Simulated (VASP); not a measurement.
# NaCl (Fm-3m) in VASP: further runs

The runs below take NaCl through relaxation of cell and atoms, single point, with PBEsol.

Program: VASP 6.6.1. These are calculated values, not measurements. Logs are shortened: lines on timing, memory, paths and dates and some standing lists are left out, and cuts for length are marked.

## Step 1: The cell of the first run

It takes space group Fm-3m (No. 225, cubic). The conventional cell has a = 5.600 Å, b = 5.600 Å, c = 5.600 Å, α = 90.00°, β = 90.00°, γ = 90.00°. Within 3.7 Å of Na (site symmetry m-3m) lie 6 Cl at 2.80 Å. Within 3.7 Å of Cl (site symmetry m-3m) lie 6 Na at 2.80 Å.

## Step 2: Relaxation of cell and atoms, PBEsol

INCAR

```
ALGO     = Normal         # electronic algorithm
EDIFF    = 1E-7           # SCF threshold, eV
EDIFFG   = -0.002         # ionic threshold
ENCUT    = 500            # plane-wave cutoff, eV
GGA      = PS             # functional
GGA_COMPAT= F            
IBRION   = 2              # ionic algorithm
ISIF     = 3              # what is computed and relaxed
ISMEAR   = 0              # smearing method
LASPH    = T              # aspherical terms in the spheres
LCHARG   = F              # write CHGCAR
LREAL    = F              # projectors in reciprocal space
LWAVE    = F              # write WAVECAR
NELM     = 120            # most SCF steps
NELMIN   = 4            
NSW      = 100            # ionic steps
PREC     = Accurate       # precision mode
SIGMA    = 0.02           # smearing width, eV
```

KPOINTS

```
k-points
0
Gamma
  8 8 8
```

POSCAR

```
NaCl
1.0
    0.0000000000      2.8000000000      2.8000000000
    2.8000000000      0.0000000000      2.8000000000
    2.8000000000      2.8000000000      0.0000000000
Na Cl
1 1
Direct
    0.0000000000      0.0000000000      0.0000000000
    0.5000000000      0.5000000000      0.5000000000
```

Potentials or basis: VASP PAW PBE potentials, release 64 (Na_pv, Cl).

On the command line:

```bash
cat potpaw_PBE.64/Na_pv/POTCAR potpaw_PBE.64/Cl/POTCAR > POTCAR
mpirun -np 1 vasp_std > vasp.out
```

OUTCAR:

```text
EDIFF = 1E-7
   EDIFFG = -0.002
   ENCUT = 500
   GGA = PS
   IBRION = 2
   ISIF = 3
   ISMEAR = 0
   LASPH = T
   LREAL = F
   NELM = 120
   NELMIN = 4
   NSW = 100
   PREC = Accurate

 ion  position               nearest neighbor table
   1  0.000  0.000  0.000-
   2  0.500  0.500  0.500-

  LATTYP: Found a face centered cubic cell.
 ALAT       =     5.6000000000

  Lattice vectors:

 A1 = (   0.0000000000,   2.8000000000,   2.8000000000)
 A2 = (   2.8000000000,   0.0000000000,   2.8000000000)
 A3 = (   2.8000000000,   2.8000000000,   0.0000000000)

Analysis of symmetry for initial positions (statically):
=====================================================================
 Subroutine PRICEL returns:
 Original cell was already a primitive cell.

 Routine SETGRP: Setting up the symmetry group for a
 face centered cubic supercell.

 Subroutine GETGRP returns: Found 48 space group operations
 (whereof 48 operations were pure point group operations)
 out of a pool of 48 trial point group operations.

The static configuration has the point symmetry O_h .

Analysis of symmetry for dynamics (positions and initial velocities):
=====================================================================
 Subroutine PRICEL returns:
 Original cell was already a primitive cell.

 Routine SETGRP: Setting up the symmetry group for a
 face centered cubic supercell.

 Subroutine GETGRP returns: Found 48 space group operations
 (whereof 48 operations were pure point group operations)
 out of a pool of 48 trial point group operations.

The dynamic configuration has the point symmetry O_h .

 Subroutine INISYM returns: Found 48 space group operations
 (whereof 48 operations are pure point group operations),
 and found     1 'primitive' translations

----------------------------------------------------------------------------------------

                                     Primitive cell

  volume of cell :      43.9040

  direct lattice vectors                    reciprocal lattice vectors
     0.000000000  2.800000000  2.800000000    -0.178571429  0.178571429  0.178571429
     2.800000000  0.000000000  2.800000000     0.178571429 -0.178571429  0.178571429
     2.800000000  2.800000000  0.000000000     0.178571429  0.178571429 -0.178571429

  length of vectors
     3.959797975  3.959797975  3.959797975     0.309294787  0.309294787  0.309294787

  position of ions in fractional coordinates (direct lattice)
     0.000000000  0.000000000  0.000000000
     0.500000000  0.500000000  0.500000000

  ion indices of the primitive-cell ions
   primitive index   ion index
                 1           1
                 2           2

----------------------------------------------------------------------------------------

 KPOINTS: k-points

Automatic generation of k-mesh.
 Grid dimensions read from file:
 generate k-points for:    8    8    8

 Generating k-lattice:

  Cartesian coordinates                     Fractional coordinates (reciprocal lattice)
    -0.022321429  0.022321429  0.022321429     0.125000000  0.000000000  0.000000000
     0.022321429 -0.022321429  0.022321429     0.000000000  0.125000000  0.000000000
     0.022321429  0.022321429 -0.022321429     0.000000000  0.000000000  0.125000000

  Length of vectors
     0.038661848  0.038661848  0.038661848

  Shift w.r.t. Gamma in fractional coordinates (k-lattice)
     0.000000000  0.000000000  0.000000000

[... 56 lines left out ...]
   ISIF   =      3    stress and relaxation
   ISYM   =      2    0-nonsym 1-usesym 2-fastsym
   POTIM  = 0.5000    time-step for ionic-motion
   TEBEG  =    0.0;   TEEND  =   0.0 temperature during run
   PSTRESS=    0.0 pullay stress
   NELECT =      14.0000    total number of electrons
   NUPDOWN=      -1.0000    fix difference up-down
   EMIN   =  10.00;   EMAX   =-10.00  energy-range for DOS
   EFERMI =   0.00;   METHOD = LEGACY
   ISMEAR =     0;   SIGMA  =   0.02  broadening in eV -4-tet -1-fermi 0-gaus
   EFERMI_NEDOS =   21; number of points for ismear=-14 and -15
   IALGO  =     38    algorithm
   IMIX   =      4    mixing-type and parameters
     AMIX     =   0.40;   BMIX     =  1.00
     AMIX_MAG =   1.60;   BMIX_MAG =  1.00
  volume/ion in A,a.u.               =      21.95       148.14
  Fermi-wavevector in a.u.,A,eV,Ry     =   1.118449  2.113562 17.019908  1.250928
  Thomas-Fermi vector in A             =   2.255080
   LORBIT       =      0    0 simple, 1 ext, 2 COOP (PROOUT), +10 PAW based schemes
   GGA     = PS    functional components
   LHFCALC =     F    Hartree Fock is set to
   AEXX    =    0.0000 exact exchange contribution
   IVDW    =     0    specifies the selected vdW correction
   LEPSILON=     F    determine dielectric tensor
   LRPA    =     F    only Hartree local field effects (RPA)
 conjugate gradient relaxation of ions
 non-spin polarized calculation
 Gauss-broadening in eV      SIGMA  =   0.02
  energy-cutoff  :      500.00
  volume of cell :       43.90
 maximum number of plane-waves:      1139
 NGX is ok and might be reduce to    30

--------------------------------------- Ionic step        1  -------------------------------------------

 number of electron      14.0000004 magnetization

 Free energy of the ion-electron system (eV)
  ---------------------------------------------------
  ext. energy  EPLUGINS =         0.00000000
  ---------------------------------------------------
  free energy    TOTEN  =        -6.99818364 eV

  energy without entropy =       -6.99818364  energy(sigma->0) =       -6.99818364

------------------------ aborting loop because EDIFF is reached ----------------------------------------

  FORCE on cell =-STRESS in cart. coord.  units (eV):
  Direction    XX          YY          ZZ          XY          YZ          ZX
  --------------------------------------------------------------------------------------
  -------------------------------------------------------------------------------------
  Total        0.0064833      0.0064833      0.0064833      0.0000000      0.0000000      0.0000000
  in kB        0.2365934      0.2365934      0.2365934      0.0000000      0.0000000      0.0000000
  external PRESSURE =       0.2365934 kB  Pullay stress =       0.0000000 kB

 VOLUME and BASIS-vectors are now :
 -----------------------------------------------------------------------------
  energy-cutoff  :      500.00
  volume of cell :       43.90
      direct lattice vectors                 reciprocal lattice vectors
     0.000000000  2.800000000  2.800000000    -0.178571429  0.178571429  0.178571429
     2.800000000  0.000000000  2.800000000     0.178571429 -0.178571429  0.178571429
     2.800000000  2.800000000  0.000000000     0.178571429  0.178571429 -0.178571429

 POSITION                                       TOTAL-FORCE (eV/Angst)
 -----------------------------------------------------------------------------------
      0.00000      0.00000      0.00000        -0.000000     -0.000000      0.000000
      2.80000      2.80000      2.80000         0.000000      0.000000      0.000000
 -----------------------------------------------------------------------------------
    total drift:                               -0.000000      0.000000      0.000000

  FREE ENERGIE OF THE ION-ELECTRON SYSTEM (eV)
  ---------------------------------------------------
  free  energy   TOTEN  =        -6.9981836425 eV

  energy  without entropy=       -6.9981836425  energy(sigma->0) =       -6.99818364

--------------------------------------- Ionic step        2  -------------------------------------------

 number of electron      14.0000004 magnetization

 Free energy of the ion-electron system (eV)
  ---------------------------------------------------
  ext. energy  EPLUGINS =         0.00000000
  ---------------------------------------------------
  free energy    TOTEN  =        -6.99818569 eV

  energy without entropy =       -6.99818569  energy(sigma->0) =       -6.99818569

 E-fermi :  -0.5636     XC(G=0):  -8.4258

 val. band max:       -0.6631107915   @ k =   0.0000   0.0000   0.0000
 cond. band min:       4.3457180172   @ k =   0.0000   0.0000   0.0000
 fundamental gap:      5.0088288087
 Fermi energy:        -0.5635741444

 k-point     1 :       0.0000    0.0000    0.0000
  band No.  band energies     occupation
      1     -21.2757      2.00000
      2     -21.2757      2.00000
      3     -21.2757      2.00000
      4     -13.3561      2.00000
      5      -0.6631      2.00000
      6      -0.6631      2.00000
      7      -0.6631      2.00000
      8       4.3457      0.00000
      9      10.3540      0.00000
     10      10.3540      0.00000
     11      10.3540      0.00000
[... 309 lines left out ...]
 k-point    24 :      -0.3750    0.2500    0.1250
  band No.  band energies     occupation
      1     -21.3028      2.00000
      2     -21.2850      2.00000
      3     -21.2806      2.00000
      4     -12.9537      2.00000
      5      -2.4124      2.00000
      6      -1.4759      2.00000
      7      -1.1005      2.00000
      8       7.5355      0.00000
      9       8.8805      0.00000
     10       9.5176      0.00000
     11      11.0364      0.00000

 [... further k-points ...]

------------------------ aborting loop because EDIFF is reached ----------------------------------------

  FORCE on cell =-STRESS in cart. coord.  units (eV):
  Direction    XX          YY          ZZ          XY          YZ          ZX
  --------------------------------------------------------------------------------------
  -------------------------------------------------------------------------------------
  Total        0.0023844      0.0023844      0.0023844      0.0000000      0.0000000     -0.0000000
  in kB        0.0869720      0.0869720      0.0869720      0.0000000      0.0000000     -0.0000000
  external PRESSURE =       0.0869720 kB  Pullay stress =       0.0000000 kB

 VOLUME and BASIS-vectors are now :
 -----------------------------------------------------------------------------
  energy-cutoff  :      500.00
  volume of cell :       43.92
      direct lattice vectors                 reciprocal lattice vectors
     0.000000000  2.800437880  2.800437880    -0.178543507  0.178543507  0.178543507
     2.800437880 -0.000000000  2.800437880     0.178543507 -0.178543507  0.178543507
     2.800437880  2.800437880  0.000000000     0.178543507  0.178543507 -0.178543507

 POSITION                                       TOTAL-FORCE (eV/Angst)
 -----------------------------------------------------------------------------------
      2.80044      2.80044      0.00000         0.000000      0.000000     -0.000000
      2.80044      2.80044      2.80044        -0.000000     -0.000000      0.000000
 -----------------------------------------------------------------------------------
    total drift:                                0.000000      0.000000      0.000000

  FREE ENERGIE OF THE ION-ELECTRON SYSTEM (eV)
  ---------------------------------------------------
  free  energy   TOTEN  =        -6.9981856867 eV

  energy  without entropy=       -6.9981856867  energy(sigma->0) =       -6.99818569

 reached required accuracy - stopping structural energy minimisation
```

Wall time 24 s (1 thread of Intel Xeon (Emerald Rapids), shared host); peak memory 0.16 GiB.

Results:

- Free energy: -6.9982 eV
- Relaxed volume: 21.96 Å³/atom
- Relaxed cell: a = 3.960 Å, b = 3.960 Å, c = 3.960 Å, α = 60.00°, β = 60.00°, γ = 60.00°
- Space group after relaxing (to 0.1 Å): Fm-3m (No. 225)
- Energy gained by relaxing: 0.0 meV/atom
- Ionic steps: 2
- Pressure after relaxing: 0.0 GPa
- Band gap on the k mesh: 5.01 eV

Final structure:
```
Na Cl
1.0
     0.00000    2.80044    2.80044
     2.80044    0.00000    2.80044
     2.80044    2.80044    0.00000
Na Cl
1 1
Direct
  0.00000 0.00000 0.00000
  0.50000 0.50000 0.50000
```

Caveat: the PAW data sets were made with another functional, which shifts forces and pressure a little.

## Step 3: Single point, PBEsol

INCAR

```
SYSTEM = NaCl
ALGO = Normal
EDIFF = 1E-6
ENCUT = 500
GGA = PS
GGA_COMPAT = .False.
ISIF = 2
ISMEAR = 0
LASPH = .True.
LCHARG = .True.
LELF = .True.
LREAL = .False.
LVHAR = .True.
LWAVE = .False.
NBANDS = 14
NELM = 120
PREC = Accurate
SIGMA = 0.02
```

KPOINTS

```
k-points
0
Gamma
  8 8 8
  0 0 0
```

POSCAR

```
NaCl
1.0
    0.0000000000      2.8006476621      2.8006476621
    2.8006476621      0.0000000000      2.8006476621
    2.8006476621      2.8006476621      0.0000000000
Na Cl
1 1
Direct
    0.0000000000      0.0000000000      0.0000000000
    0.5000000000      0.5000000000      0.5000000000
```

Potentials or basis: VASP PAW PBE potentials, release 64 (Na_pv, Cl).

On the command line:

```bash
cat potpaw_PBE.64/Na_pv/POTCAR potpaw_PBE.64/Cl/POTCAR > POTCAR
mpirun -np 1 vasp_std > vasp.out
```

Run time: 8.6 s. Hardware: 1 thread of Intel Xeon 8481C, shared host; peak memory 0.16 GiB.

The run converged. Its results:

```yaml
Free_energy: -6.9982 eV
Pressure: 0.0 GPa
Band_gap_on_the_k_mesh: 5.01 eV
```

Levels at points of the mesh, in eV from the valence-band top:
```tsv
k point	band 4	band 5	band 6	band 7	band 8	band 9	band 10	band 11
(0.00, 0.00, 0.00)	-12.69	0.00	0.00	0.00	5.01	11.02	11.02	11.02
(0.50, 0.00, 0.00)	-12.32	-2.04	-0.28	-0.28	7.11	10.66	10.91	10.91
(0.50, 0.50, 0.00)	-12.27	-1.76	-0.63	-0.63	7.49	7.87	11.27	14.80
```

Caveat: the PAW data sets were made with another functional, which shifts forces and pressure a little.
